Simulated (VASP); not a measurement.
Here is a VASP 6.6.1 calculation.

The input INCAR:

```
SYSTEM = Ir3C
PREC = Accurate ; ENCUT = 520
EDIFF = 1E-6 ; ISMEAR = 0
SIGMA = 0.1 ; LREAL = .False.
LASPH = .True. ; NELM = 200
ALGO = Normal ; ISIF = 2
LWAVE = .False. ; LCHARG = .False.
ISPIN = 2 ; MAGMOM = 0 0 0 2
LORBIT = 11 ; LMAXMIX = 4
LDIPOL = .True. ; IDIPOL = 3
DIPOL = 0.5 0.5 0.326 ; GGA = CA
NBANDS = 40 ; GGA_COMPAT = .False.
NELMDL = -8
```

KPOINTS

```
regular mesh
0
Gamma
  12 12 1
  0 0 0
```

POSCAR

```
Ir3C
1.0
    2.6946510889      0.0000000000      0.0000000000
   -1.3473255444      2.3336362973      0.0000000000
    0.0000000000      0.0000000000     21.2769546740
Ir C
3 1
Direct
    0.6666666667      0.3333333333      0.1879968286
    0.3333333333      0.6666666667      0.2885049938
    0.0000000000      0.0000000000      0.3890103072
    0.6666666667     -0.6666666667      0.4392994588
```

Potentials or basis: VASP PAW LDA potentials, release 64 (Ir_sv_GW, C).

Command:

```bash
$ cat potpaw_LDA.64/Ir_sv_GW/POTCAR potpaw_LDA.64/C/POTCAR > POTCAR
$ mpirun -np 1 vasp_std > vasp.out
```

(1) Estimate the net moment.

(2) Predict the largest force.

Results:

(1) 0.00 μB per cell.

(2) 2.763 eV/Å.

Timing: the LDA single point behind this (4 atoms in its input) took 19 min on one MPI rank of AMD EPYC 7R43 (Zen 3). The host was shared with other jobs.
